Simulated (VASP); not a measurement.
# Pt (Fm-3m) in VASP: single point with LDA

Aim: the single point of Pt with LDA.

Program: VASP 6.6.1. These are calculated values, not measurements. Logs are shortened: lines on timing, memory, paths and dates and some standing lists are left out, and cuts for length are marked.

**1. The cell of the first run**

The structure is cubic, space group Fm-3m (No. 225). Conventional cell: a = 3.894 Å, b = 3.894 Å, c = 3.894 Å, α = 90.00°, β = 90.00°, γ = 90.00°. Pt (site symmetry m-3m) has 12 Pt at 2.75 Å within 3.6 Å.

**2. Single point, LDA**

The input, INCAR:

```
SYSTEM = Pt
PREC = Accurate
ENCUT = 500
EDIFF = 1E-6
ISMEAR = -1
SIGMA = 0.05
LREAL = .FALSE.
LASPH = .TRUE.
NELM = 120
ALGO = Normal
ISIF = 2
LWAVE = .FALSE.
LCHARG = .FALSE.
GGA = CA
NBANDS = 11
GGA_COMPAT = .FALSE.
```

The input, KPOINTS:

```
Automatic mesh
0
G
  19 19 19
  0 0 0
```

The input, POSCAR:

```
Pt
1.0
    0.0000000000      1.9469469004      1.9469469004
    1.9469469004      0.0000000000      1.9469469004
    1.9469469004      1.9469469004      0.0000000000
Pt
1
Direct
    0.0000000000      0.0000000000      0.0000000000
```

Potentials or basis: VASP PAW LDA potentials, release 64 (Pt).

Started as:

```
> cat potpaw_LDA.64/Pt/POTCAR > POTCAR
> mpirun -np 1 vasp_std > vasp.out
```

OUTCAR:

```text
SYSTEM = Pt
   PREC = Accurate
   ENCUT = 500
   EDIFF = 1E-6
   ISMEAR = -1
   LREAL = .FALSE.
   LASPH = .TRUE.
   NELM = 120
   ISIF = 2
   GGA = CA

 ion  position               nearest neighbor table
   1  0.000  0.000  0.000-

  LATTYP: Found a face centered cubic cell.
 ALAT       =     3.8938938008

  Lattice vectors:

 A1 = (   0.0000000000,   1.9469469004,   1.9469469004)
 A2 = (   1.9469469004,   0.0000000000,   1.9469469004)
 A3 = (   1.9469469004,   1.9469469004,   0.0000000000)

Analysis of symmetry for initial positions (statically):
=====================================================================
 Subroutine PRICEL returns:
 Original cell was already a primitive cell.

 Routine SETGRP: Setting up the symmetry group for a
 face centered cubic supercell.

 Subroutine GETGRP returns: Found 48 space group operations
 (whereof 48 operations were pure point group operations)
 out of a pool of 48 trial point group operations.

The static configuration has the point symmetry O_h .

Analysis of symmetry for dynamics (positions and initial velocities):
=====================================================================
 Subroutine PRICEL returns:
 Original cell was already a primitive cell.

 Routine SETGRP: Setting up the symmetry group for a
 face centered cubic supercell.

 Subroutine GETGRP returns: Found 48 space group operations
 (whereof 48 operations were pure point group operations)
 out of a pool of 48 trial point group operations.

The dynamic configuration has the point symmetry O_h .

 Subroutine INISYM returns: Found 48 space group operations
 (whereof 48 operations are pure point group operations),
 and found     1 'primitive' translations

----------------------------------------------------------------------------------------

                                     Primitive cell

  volume of cell :      14.7602

  direct lattice vectors                    reciprocal lattice vectors
     0.000000000  1.946946900  1.946946900    -0.256812345  0.256812345  0.256812345
     1.946946900  0.000000000  1.946946900     0.256812345 -0.256812345  0.256812345
     1.946946900  1.946946900  0.000000000     0.256812345  0.256812345 -0.256812345

  length of vectors
     2.753398712  2.753398712  2.753398712     0.444812030  0.444812030  0.444812030

  position of ions in fractional coordinates (direct lattice)
     0.000000000  0.000000000  0.000000000

  ion indices of the primitive-cell ions
   primitive index   ion index
                 1           1

----------------------------------------------------------------------------------------

 KPOINTS: Automatic mesh

Automatic generation of k-mesh.
 Grid dimensions read from file:
 generate k-points for:   19   19   19

 Generating k-lattice:

  Cartesian coordinates                     Fractional coordinates (reciprocal lattice)
    -0.013516439  0.013516439  0.013516439     0.052631579  0.000000000  0.000000000
     0.013516439 -0.013516439  0.013516439     0.000000000  0.052631579  0.000000000
     0.013516439  0.013516439 -0.013516439     0.000000000  0.000000000  0.052631579

  Length of vectors
     0.023411159  0.023411159  0.023411159

  Shift w.r.t. Gamma in fractional coordinates (k-lattice)
     0.000000000  0.000000000  0.000000000

 Subroutine IBZKPT returns following result:
 ===========================================

 Found    220 irreducible k-points:

 Following reciprocal coordinates:
            Coordinates               Weight
  0.000000  0.000000  0.000000      1.000000
  0.052632  0.000000  0.000000      8.000000
  0.105263  0.000000  0.000000      8.000000
  0.157895  0.000000  0.000000      8.000000
  0.210526  0.000000  0.000000      8.000000
  0.263158  0.000000  0.000000      8.000000
[... 16 lines left out ...]
 -0.315789  0.052632  0.000000     24.000000
 -0.263158  0.052632  0.000000     24.000000
 [... further k-points ...]
   k-points           NKPTS =    220   k-points in BZ     NKDIM =    220   number of bands    NBANDS=     11
   number of dos      NEDOS =    301   number of ions     NIONS =      1
   total plane-waves  NPLWV =   8000
   dimension x,y,z NGX =    20 NGY =   20 NGZ =   20
   dimension x,y,z NGXF=    40 NGYF=   40 NGZF=   40
   ions per type =               1
   NGX,Y,Z   is equivalent  to a cutoff of  12.08, 12.08, 12.08 a.u.
   NGXF,Y,Z  is equivalent  to a cutoff of  24.15, 24.15, 24.15 a.u.
 SYSTEM =  Pt
   PREC   = accura    normal or accurate (medium, high low for compatibility)
   ISTART =      0    job   : 0-new  1-cont  2-samecut
   ICHARG =      2    charge: 1-file 2-atom 10-const
   ISPIN  =      1    spin polarized calculation?
   LNONCOLLINEAR =      F non collinear calculations
   LSORBIT =      F    spin-orbit coupling
   LASPH  =      T    aspherical Exc in radial PAW
   ENCUT  =  500.0 eV  36.75 Ry    6.06 a.u.   5.02  5.02  5.02*2*pi/ulx,y,z
   NELM   =    120;   NELMIN=  2; NELMDL= -5     # of ELM steps
   EDIFF  = 0.1E-05   stopping-criterion for ELM
   LREAL  =      F    real-space projection
   EDIFFG = 0.1E-04   stopping-criterion for IOM
   NSW    =      0    number of steps for IOM
   IBRION =     -1    ionic relax: 0-MD 1-quasi-New 2-CG
   NFREE  =      0    steps in history (QN), initial steepest desc. (CG)
   ISIF   =      2    stress and relaxation
   ISYM   =      2    0-nonsym 1-usesym 2-fastsym
   POTIM  = 0.5000    time-step for ionic-motion
   TEBEG  =    0.0;   TEEND  =   0.0 temperature during run
   PSTRESS=    0.0 pullay stress
   NELECT =      10.0000    total number of electrons
   NUPDOWN=      -1.0000    fix difference up-down
   EMIN   =  10.00;   EMAX   =-10.00  energy-range for DOS
   EFERMI =   0.00;   METHOD = LEGACY
   ISMEAR =    -1;   SIGMA  =   0.05  broadening in eV -4-tet -1-fermi 0-gaus
   EFERMI_NEDOS =   21; number of points for ismear=-14 and -15
   IALGO  =     38    algorithm
   IMIX   =      4    mixing-type and parameters
     AMIX     =   0.40;   BMIX     =  1.00
     AMIX_MAG =   1.60;   BMIX_MAG =  1.00
  volume/ion in A,a.u.               =      14.76        99.61
  Fermi-wavevector in a.u.,A,eV,Ry     =   1.437841  2.717125 28.128486  2.067385
  Thomas-Fermi vector in A             =   2.556874
   LORBIT       =      0    0 simple, 1 ext, 2 COOP (PROOUT), +10 PAW based schemes
   GGA     = CA    functional components
   LHFCALC =     F    Hartree Fock is set to
   AEXX    =    0.0000 exact exchange contribution
   IVDW    =     0    specifies the selected vdW correction
   LEPSILON=     F    determine dielectric tensor
   LRPA    =     F    only Hartree local field effects (RPA)
 non-spin polarized calculation
  energy-cutoff  :      500.00
  volume of cell :       14.76
 maximum number of plane-waves:       383
   NGX =  9   NGY =  9   NGZ =  9

 number of electron      10.0000000 magnetization

 Free energy of the ion-electron system (eV)
  ---------------------------------------------------
  ext. energy  EPLUGINS =         0.00000000
  ---------------------------------------------------
  free energy    TOTEN  =        -7.51376035 eV

  energy without entropy =       -7.49804651  energy(sigma->0) =       -7.50590343

 E-fermi :  11.5523     XC(G=0): -13.8126

 val. band max:       11.5480278074   @ k =   0.4737   0.3684   0.0526
 cond. band min:      11.5562045675   @ k =   0.4211   0.1579   0.0000
 fundamental gap:      0.0081767601
 Fermi energy:        11.5522630398

 k-point     1 :       0.0000    0.0000    0.0000
  band No.  band energies     occupation
      1       1.0740      2.00000
      2       7.6081      2.00000
      3       7.6081      2.00000
      4       7.6081      2.00000
      5       9.8809      2.00000
      6       9.8809      2.00000
      7      26.1198      0.00000
      8      31.1657      0.00000
      9      31.1657      0.00000
     10      31.1657      0.00000
     11      36.6983      0.00000

 k-point     2 :       0.0526    0.0000    0.0000
  band No.  band energies     occupation
      1       1.1884      2.00000
      2       7.5553      2.00000
      3       7.6545      2.00000
      4       7.6545      2.00000
      5       9.8537      2.00000
      6       9.8537      2.00000
      7      26.3028      0.00000
      8      30.5677      0.00000
      9      31.3452      0.00000
     10      31.3452      0.00000
     11      37.3758      0.00000

 k-point     3 :       0.1053    0.0000    0.0000
  band No.  band energies     occupation
      1       1.5222      2.00000
      2       7.4179      2.00000
      3       7.7785      2.00000
      4       7.7785      2.00000
      5       9.7927      2.00000
      6       9.7927      2.00000
      7      26.8090      0.00000
      8      29.2796      0.00000
      9      31.8697      0.00000
     10      31.8697      0.00000
     11      38.3690      0.00000

 k-point     4 :       0.1579    0.0000    0.0000
  band No.  band energies     occupation
      1       2.0425      2.00000
      2       7.2560      2.00000
      3       7.9275      2.00000
      4       7.9275      2.00000
      5       9.7617      2.00000
      6       9.7618      2.00000
      7      27.4867      0.00000
      8      27.7938      0.00000
      9      32.6950      0.00000
     10      32.6950      0.00000
     11      37.0626      0.00000
[... 239 lines left out ...]
 k-point    22 :      -0.3684    0.0526    0.0000
  band No.  band energies     occupation
      1       4.0468      2.00000
      2       7.6400      2.00000
      3       7.7472      2.00000
      4       8.9263      2.00000
      5      10.9109      1.99999
      6      11.6430      0.27994
      7      20.1379      0.00000
      8      26.4533      0.00000
      9      30.8928      0.00000
     10      32.3382      0.00000
     11      37.6963      0.00000

 k-point    23 :      -0.3158    0.0526    0.0000
  band No.  band energies     occupation
      1       3.9173      2.00000
      2       7.7580      2.00000
      3       7.8788      2.00000
      4       8.0018      2.00000
      5      10.4224      2.00000
      6      11.1490      1.99937
      7      22.0797      0.00000
      8      27.0931      0.00000
      9      31.7611      0.00000
     10      33.8747      0.00000
     11      35.9940      0.00000

 k-point    24 :      -0.2632    0.0526    0.0000
  band No.  band energies     occupation
      1       3.5671      2.00000
      2       7.3176      2.00000
      3       7.9475      2.00000
      4       8.0161      2.00000
      5       9.9550      2.00000
      6      10.6683      2.00000
      7      23.9983      0.00000
      8      27.8100      0.00000
      9      32.6637      0.00000
     10      34.5684      0.00000
     11      35.7104      0.00000

 [... further k-points ...]

------------------------ aborting loop because EDIFF is reached ----------------------------------------

  FORCE on cell =-STRESS in cart. coord.  units (eV):
  Direction    XX          YY          ZZ          XY          YZ          ZX
  --------------------------------------------------------------------------------------
  -------------------------------------------------------------------------------------
  Total        0.0710298      0.0710298      0.0710298      0.0000000      0.0000000      0.0000000
  in kB        7.7100802      7.7100802      7.7100802      0.0000000      0.0000000      0.0000000
  external PRESSURE =       7.7100802 kB  Pullay stress =       0.0000000 kB

 VOLUME and BASIS-vectors are now :
 -----------------------------------------------------------------------------
  energy-cutoff  :      500.00
  volume of cell :       14.76
      direct lattice vectors                 reciprocal lattice vectors
     0.000000000  1.946946900  1.946946900    -0.256812345  0.256812345  0.256812345
     1.946946900  0.000000000  1.946946900     0.256812345 -0.256812345  0.256812345
     1.946946900  1.946946900  0.000000000     0.256812345  0.256812345 -0.256812345

 POSITION                                       TOTAL-FORCE (eV/Angst)
 -----------------------------------------------------------------------------------
      0.00000      0.00000      0.00000        -0.000000      0.000000      0.000000
 -----------------------------------------------------------------------------------
    total drift:                                0.000000      0.000000      0.000000

  FREE ENERGIE OF THE ION-ELECTRON SYSTEM (eV)
  ---------------------------------------------------
  free  energy   TOTEN  =        -7.5137603452 eV

  energy  without entropy=       -7.4980465052  energy(sigma->0) =       -7.50590343
```

Wall time 38 s (1 thread of Intel Xeon 8481C, shared host); peak memory 0.14 GiB.

Results:

```yaml
Free_energy: -7.5138 eV
Pressure: 0.8 GPa
Band_gap_on_the_k_mesh: zero (bands 5 and 6 overlap by 2.28 eV)
```

Caveat: spin-orbit coupling is left out, which moves the levels of the heavy elements.
